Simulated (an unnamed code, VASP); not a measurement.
Zn5O: VASP beside the unnamed code

```
Zn O
1.0
     0.00000    3.55312    3.55312
     3.55312    0.00000    3.55312
     3.55312    3.55312    0.00000
Zn O
5 1
Direct
  0.25000 0.25000 0.25000
  0.12464 0.62512 0.62512
  0.62512 0.62512 0.62512
  0.62512 0.62512 0.12464
  0.62512 0.12464 0.62512
  0.00000 0.00000 0.00000
```

Change from the starting cell: species swapped into the DyCu5 type (F-43m, No. 216).

Alike in both runs: functional PBE; k mesh 4 × 4 × 4; occupations gaussian, width 0.1 eV; collinear spin.

The unnamed code relaxed the structure, and its values are those at the end. VASP's run is a single point on that final structure, the one shown.

|  | VASP | unnamed code |
| --- | --- | --- |
| version | VASP 6.6.1 | unnamed code |
| potentials or method | VASP PAW PBE potentials, release 64 (Zn, O) | scalar-relativistic, plane waves, PAW |
| plane-wave cutoff (eV) | 520 | 420 |
| valence electrons in the cell | 66 | 66 |

VASP gave:

- gap on the k mesh at the Fermi level (eV): none
- pressure (GPa): 0.2
- rms of the force components (eV/Å): 0.014
- net moment per atom (μB): 0.00
- size of the moment on the site where the two differ most (μB): 0.00

**Question.** Which values does the unnamed code return?

**Answer.** gap on the k mesh at the Fermi level (eV): none; pressure (GPa): 0.3; rms of the force components (eV/Å): 0.004; net moment per atom (μB): 0.24; size of the moment on the site where the two differ most (μB): 0.74.

The net moments are unlike, so the other rows may belong to different states. Site moments also hang on the region over which each program counts them. A gap of «none» marks a metal or a gap that the smearing closes.

The k mesh is coarse, so the values compare programs but aren't converged.

Cost of the runs:

- unnamed code: 59 s of wall time on 1 thread of an Intel Xeon at 2.5 GHz (Skylake/Cascade Lake), started by `dft run input.yaml --threads 1 --pin off --max-ram 2560MiB --backend cpu --events-out ev --progress --plain --runs-dir out`.

Each run was timed once on a host shared with other jobs, which can slow it. The unnamed code's time covers its whole relaxation, of 5 steps. The unnamed code was a development build. These times show the scale of the cost.
